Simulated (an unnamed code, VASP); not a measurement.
**Be3CdSe in VASP and in the unnamed code**

```
CELL_PARAMETERS angstrom
3.91260 0.00000 0.00000
0.00000 3.91260 0.00000
0.00000 0.00000 3.91260
ATOMIC_POSITIONS crystal
Be 0.00000 0.50000 0.50000
Be 0.50000 0.00000 0.50000
Be 0.50000 0.50000 0.00000
Cd 0.00000 0.00000 0.00000
Se 0.50000 0.50000 0.50000
```

Change from the starting cell: species swapped into the RbMgF3 type (Pm-3m, No. 221).

Alike in both runs: task relaxation of cell and atoms; functional PBE; k mesh 4 × 4 × 4; occupations gaussian, width 0.1 eV; no spin polarisation.

```csv
,VASP,unnamed code
version,VASP 6.6.1,unnamed code
potentials or method,"VASP PAW PBE potentials, release 64 (Be, Cd, Se), cutoff 600 eV","scalar-relativistic, plane waves, PAW"
valence electrons in the cell,24,42
```

The unnamed code gave:

- gap on the k mesh at the Fermi level, each at its own relaxed structure (eV): none
- relaxed volume (Å³/atom): 17.12
- relaxed cell length with the largest relative difference (Å): 4.407

Problem. Estimate VASP's values.

Solution. gap on the k mesh at the Fermi level, each at its own relaxed structure (eV): none; relaxed volume (Å³/atom): 17.14; relaxed cell length with the largest relative difference (Å): 4.409.

A gap of «none» marks a metal or a gap that the smearing closes. VASP's potentials hold 24 valence electrons a cell and the unnamed code's 42, so a difference there can come from the potentials and not from the codes.

The k mesh is coarse, so the values compare programs but aren't converged. Noted on VASP's run: the volume moved by over 15 %.

Run times:

- unnamed code: 18 s of wall time on 1 thread of an Intel Xeon at 2.7 GHz, started by `dft run input.yaml --threads 1 --pin off --max-ram 2560MiB --backend cpu --events-out ev --progress --plain --runs-dir out`.

Each run was timed once on a host shared with other jobs, which can slow it. The unnamed code's time covers its whole relaxation, of 8 steps. The unnamed code was a development build.
